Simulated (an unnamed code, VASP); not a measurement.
Zn2SbO3: VASP beside the unnamed code

File INCAR:

```
SYSTEM = Zn2SbO3
ALGO     = Normal         ! electronic algorithm
EDIFF    = 1E-6           ! SCF threshold, eV
EDIFFG   = -0.04          ! ionic threshold
ENCUT    = 600            ! plane-wave cutoff, eV
GGA      = PE             ! functional
IBRION   = 2              ! ionic algorithm
ISIF     = 3              ! what is computed and relaxed
ISMEAR   = 0              ! smearing method
LASPH    = .True.         ! aspherical terms in the spheres
LCHARG   = .False.        ! write CHGCAR
LREAL    = .False.        ! projectors in reciprocal space
LWAVE    = .False.        ! write WAVECAR
NELM     = 60             ! most SCF steps
NSW      = 90             ! ionic steps
PREC     = Accurate       ! precision mode
SIGMA    = 0.1            ! smearing width, eV
```

The input KPOINTS:

```
k-points
0
Gamma
  6 6 6
  0 0 0
```

POSCAR

```
Zn2SbO3
1.0
    5.4858760400      0.0000000000      0.0000000000
   -2.7429380200      4.7509080100      0.0000000000
    0.0000000000      0.0000000000      3.1751862700
Zn Sb O
2 1 3
Direct
    0.6666666700      0.3333333300      0.0000000000
    0.3333333300      0.6666666700      0.0000000000
    0.0000000000      0.0000000000      0.0000000000
    0.5000000000      0.0000000000      0.5000000000
    0.0000000000      0.5000000000      0.5000000000
    0.5000000000      0.5000000000      0.5000000000
```

Input for the unnamed code:

```yaml
crystal:
  lattice:
    - [5.48587604, 0.0, 0.0]
    - [-2.74293802, 4.75090801, 0.0]
    - [0.0, 0.0, 3.17518627]
  atoms:
    - { symbol: Zn, position: [0.66666667, 0.33333333, 0.0] }
    - { symbol: Zn, position: [0.33333333, 0.66666667, 0.0] }
    - { symbol: Sb, position: [0.0, 0.0, 0.0] }
    - { symbol: O, position: [0.5, 0.0, 0.5] }
    - { symbol: O, position: [0.0, 0.5, 0.5] }
    - { symbol: O, position: [0.5, 0.5, 0.5] }
basis:
  ecutwfc: 420
kpoints:
  mp_grid: { grid: [6, 6, 6] }
hamiltonian:
  xc: pbe
scf:
  occupations: { method: gaussian, width: 0.1 }
  lower_state_search: "off"
output:
  forces: true
  stress: true
  eigenvalues: true
relax:
  adjacent_minimum: "off"
  f_tol: 0.04
  max_steps: 70
  cell: { stress_tol: 0.4 }
```

Change from the starting cell: species swapped into the NdB2Rh3 type (P6/mmm, No. 191).

Alike in both runs: task relaxation of cell and atoms; functional PBE; k mesh 6 × 6 × 6; occupations gaussian, width 0.1 eV; no spin polarisation.

|  | VASP | unnamed code |
| --- | --- | --- |
| version | VASP 6.6.1 | unnamed code |
| potentials or method | VASP PAW PBE potentials, release 64 (Zn, Sb, O) | scalar-relativistic, plane waves, PAW |
| plane-wave cutoff (eV) | 600 | 420 |
| valence electrons in the cell | 47 | 57 |

The unnamed code gave:

```
gap on the k mesh at the Fermi level, each at its own relaxed structure (eV)  : none
relaxed volume (Å³/atom)                                                      : 12.51
relaxed length of the cell vector where the two differ most in proportion (Å) : 5.532
```

Task: What did VASP give for the same quantities?

Result: gap on the k mesh at the Fermi level, each at its own relaxed structure (eV): none; relaxed volume (Å³/atom): 12.54; relaxed length of the cell vector where the two differ most in proportion (Å): 5.538.

A gap of «none» marks a metal or a gap that the smearing closes. VASP's potentials hold 47 valence electrons a cell and the unnamed code's 57, so a difference there can come from the potentials and not from the codes.

Neither program's run includes spin-orbit coupling.

Time and hardware:

- unnamed code: 77 s of wall time on 1 thread of an Intel Xeon at 2.5 GHz (Skylake/Cascade Lake), started by `dft run input.yaml --threads 1 --pin off --max-ram 2560MiB --backend cpu --events-out ev --progress --plain --runs-dir out`.

Each time is that of a single run on a host shared with other jobs, which can slow it. The unnamed code's time covers its whole relaxation, of 6 steps. The unnamed code was a development build. These times show the scale of the cost.
